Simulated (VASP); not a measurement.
# ZrW2: single point with PBE

ZrW2, a slab with vacuum:

```
Zr W
1.0
     5.30336    0.00000    0.00000
     2.67914    4.60277    0.00000
     0.00000    0.00000   12.60863
Zr W
2 4
Direct
  0.20053 0.19032 0.19045
  0.57438 0.49516 0.27165
  0.67220 0.67674 0.05608
  0.66574 0.21243 0.05633
  0.16755 0.67737 0.05887
  0.88289 0.85097 0.23669
```

- Program: VASP 6.6.1
- Task: single point
- Functional: PBE
- Potentials or basis: VASP PAW PBE potentials, release 64 (Zr_sv, W_sv)
- Cutoff: 400 eV
- k mesh: 3 × 3 × 2
- Occupations: fermi-dirac, width 0.05 eV
- Spin: no spin polarisation

- Largest force: 1.486 eV/Å
- Band gap on the k mesh: zero (bands 40 and 41 overlap by 0.24 eV)

Forces in eV/Å, atoms in the order of the input:
```
Zr  -0.120 -0.312 -1.177
Zr  -0.404  0.439 -0.732
W    0.386  0.882  1.041
W    0.225 -1.223  0.814
W   -0.027  0.292  1.044
W   -0.060 -0.079 -0.989
```

Levels at points of the mesh, in eV from the Fermi level:
| k point | band 36 | band 37 | band 38 | band 39 | band 40 | band 41 | band 42 | band 43 | band 44 | band 45 |
| --- | --- | --- | --- | --- | --- | --- | --- | --- | --- | --- |
| (0.00, 0.00, 0.00) | -0.71 | -0.69 | -0.14 | 0.06 | 0.22 | 0.30 | 1.12 | 1.27 | 1.42 | 1.59 |
| (0.00, 0.00, 0.50) | -0.71 | -0.69 | -0.14 | 0.06 | 0.22 | 0.30 | 1.12 | 1.27 | 1.42 | 1.59 |

It took 6.5 min on 1 thread of Intel Xeon 8259CL, on a shared host, peak memory 0.35 GiB.

Caveat: the k points lie up to 0.46 Å⁻¹ apart; there is no dipole correction, which matters where the two faces differ; spin-orbit coupling is left out, which moves the levels of the heavy elements.
